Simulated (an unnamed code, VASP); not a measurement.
Ge in VASP and in the unnamed code

The input INCAR:

```
PREC = Accurate ; ENCUT = 520
EDIFF = 1E-6 ; ISMEAR = 0
SIGMA = 0.15 ; LREAL = F
LASPH = T ; NELM = 80
ALGO = Normal ; ISIF = 2
LWAVE = F ; LCHARG = T
GGA = PS ; LELF = T
LVHAR = T ; NBANDS = 13
```

Contents of KPOINTS:

```
Automatic mesh
0
Gamma
  20 20 18
```

POSCAR

```
Ge
1.0
    1.3971490000     -2.6005160000     -0.0812661250
    1.3971490000      2.6005160000      0.0812661250
    0.0000000000      0.0843197188      2.6982310000
Ge
1
Direct
    0.5000000000      0.5000000000      0.0000000000
```

Input for the unnamed code:

```yaml
crystal:
  lattice:
    - [1.397149, -2.600516, -0.081266125]
    - [1.397149, 2.600516, 0.081266125]
    - [0.0, 0.0843197188, 2.698231]
  atoms:
    - { symbol: Ge, position: [0.5, 0.5, 0.0] }
basis:
  ecutwfc: 420
kpoints:
  mp_grid: { grid: [20, 20, 18] }
hamiltonian:
  xc: pbesol
scf:
  occupations: { method: gaussian, width: 0.15 }
output:
  forces: true
  stress: true
  eigenvalues: true
```

Change from the starting cell: strain +0.0625 x Voigt [0, 0, 0, 1, 0, 0], atoms carried along.

Alike in both runs: task single point; functional PBEsol; k mesh 20 × 20 × 18; occupations gaussian, width 0.15 eV; no spin polarisation.

|  | VASP | unnamed code |
| --- | --- | --- |
| version | VASP 6.6.1 | unnamed code |
| potentials or method | VASP PAW PBE potentials, release 64 (Ge_d) | scalar-relativistic, plane waves, PAW |
| plane-wave cutoff (eV) | 520 | 420 |
| valence electrons in the cell | 14 | 14 |

VASP gave:

```
gap on the k mesh at the Fermi level (eV)                     : none
pressure (GPa)                                                : -4.1
traceless stress, the component that is largest in VASP (GPa) : -2.06
```

Q: Which values does the unnamed code return?

A: gap on the k mesh at the Fermi level (eV): none; pressure (GPa): -4.0; traceless stress, the component that is largest in VASP (GPa): -2.06.

VASP's potentials were made for PBE, not for PBEsol. A gap of «none» marks a metal or a gap that the smearing closes.

How long it took:

- unnamed code: 46 s of wall time on 1 thread of an Intel Xeon at 2.5 GHz (Skylake/Cascade Lake), started by `dft run input.yaml --threads 1 --pin off --max-ram 2560MiB --backend cpu --events-out ev --progress --plain --runs-dir out`.

Each time is that of a single run on a host shared with other jobs, which can slow it. A time includes anything else that the run computed. The unnamed code was a development build. These times show the scale of the cost.
